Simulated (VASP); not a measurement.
Runs of VASP 6.6.1 on YSb. The structure is that of space group Fm-3m (No. 225), or close to it. The cells are those of the table. 

```csv
task,level,potentials or basis,cell,cutoff (eV),gap on the mesh (eV),pressure (GPa),relaxed volume (Å³/atom)
relaxation of cell and atoms,PBEsol,"VASP PAW PBE potentials, release 64 (Y_sv, Sb)","relaxed from a = 4.377 Å, angles 60.0°, 2 atoms",600,none,0.0,28.65
single point,PBEsol,"VASP PAW PBE potentials, release 64 (Y_sv, Sb)","a = 4.326 Å, angles 60.0°, 2 atoms",520,none,0.1,-
relaxation of cell and atoms,r2SCAN,"VASP PAW PBE potentials, release 64 (Y_sv, Sb)","relaxed from a = 4.377 Å, angles 60.0°, 2 atoms",600,none,0.0,(a)
single point,LDA,"VASP PAW LDA potentials, release 64 (Y_sv, Sb)","a = 4.286 Å, angles 60.0°, 2 atoms",520,none,0.1,-
single point,r2SCAN,"VASP PAW PBE potentials, release 64 (Y_sv, Sb)","a = 4.391 Å, angles 60.0°, 2 atoms",520,none,0.1,-
relaxation of cell and atoms,LDA,"VASP PAW LDA potentials, release 64 (Y_sv, Sb)","relaxed from a = 4.377 Å, angles 60.0°, 2 atoms",600,none,0.0,27.89
```

Alike in all rows: no spin polarisation; k mesh 8 × 8 × 8; smearing fermi-dirac 0.1 eV.

Q: Fill in the values left out.

A: (a) 29.95.

Caveats: spin-orbit coupling is left out, which moves the levels of the heavy elements; the PAW data sets were made with another functional, which shifts forces and pressure a little (at least some runs).

A k mesh can miss the band edges, and the runs leave out spin-orbit coupling on Sb, Y.

A gap of «none» marks levels without a gap at the run's occupations.

Wall times with 2 atoms in the input: LDA single point, 16 s; PBEsol single point, 22 s; LDA cell relaxation, 58 s; PBEsol cell relaxation, 70 s; r2SCAN single point, 2 min; r2SCAN cell relaxation, 4.7 min. They ran on one MPI rank of Intel Xeon 8481C. Launch command: `mpirun -np 1 vasp_std > vasp.out`. This isn't a like-for-like benchmark. The hosts were shared with other jobs, which can slow a run.
